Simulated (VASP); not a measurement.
Set up this calculation in VASP 6.6.1, as the native input.

| Item | Value |
| --- | --- |
| Task | single point |
| Functional | PBE |
| Potentials or basis | VASP PAW PBE potentials, release 64 (Ga_d, Se) |
| Cutoff | 500 eV |
| k mesh | 1 × 1 × 1 |
| Occupations | gaussian, width 0.1 eV |
| Spin | no spin polarisation |
| Dipole correction | no |
| Further INCAR settings | ALGO = Normal; EDIFF = 1e-06; NBANDS = 30 |

The structure of Ga3Se lies in POSCAR:

```
Ga3Se
1.0
    4.4921562862      0.0332198320      0.0170783779
    0.0332198320      4.4473301039     -0.0215879250
    0.0170783779     -0.0215879250      4.3876386072
Ga Se
3 1
Direct
   -0.0173132060      0.5036213346      0.4980342700
    0.5069960751      0.0016751679      0.5053841053
    0.5018340662      0.5098205774     -0.0060969037
    0.0164057925      0.0105678324      0.0090031242
```

These files were run (other wordings do the same):

INCAR

```
SYSTEM = Ga3Se
PREC = Accurate
ENCUT = 500
EDIFF = 1E-6
ISMEAR = 0
SIGMA = 0.1
LREAL = .FALSE.
LASPH = .TRUE.
NELM = 120
ALGO = Normal
ISIF = 2
LWAVE = .FALSE.
LCHARG = .TRUE.
GGA = PE
LELF = .TRUE.
LVHAR = .TRUE.
NBANDS = 30
GGA_COMPAT = .FALSE.
```

KPOINTS

```
Automatic mesh
0
G
  1 1 1
  0 0 0
```

Potentials or basis: VASP PAW PBE potentials, release 64 (Ga_d, Se).

The run is started by

```console
$ cat potpaw_PBE.64/Ga_d/POTCAR potpaw_PBE.64/Se/POTCAR > POTCAR
$ mpirun -np 1 vasp_gam > vasp.out
```

Results of the run:

| Item | Value |
| --- | --- |
| Pressure | 7.3 GPa |
| Largest force | 0.783 eV/Å |
| Band gap on the k mesh | zero (an odd number of electrons rules out a gap without spin polarisation) |

Caveat: the k points lie up to 1.43 Å⁻¹ apart, too coarse for converged energies and pressures of a metal.

Wall time 12 s on 1 thread of Intel Xeon 8481C (shared host), peak memory 0.17 GiB.
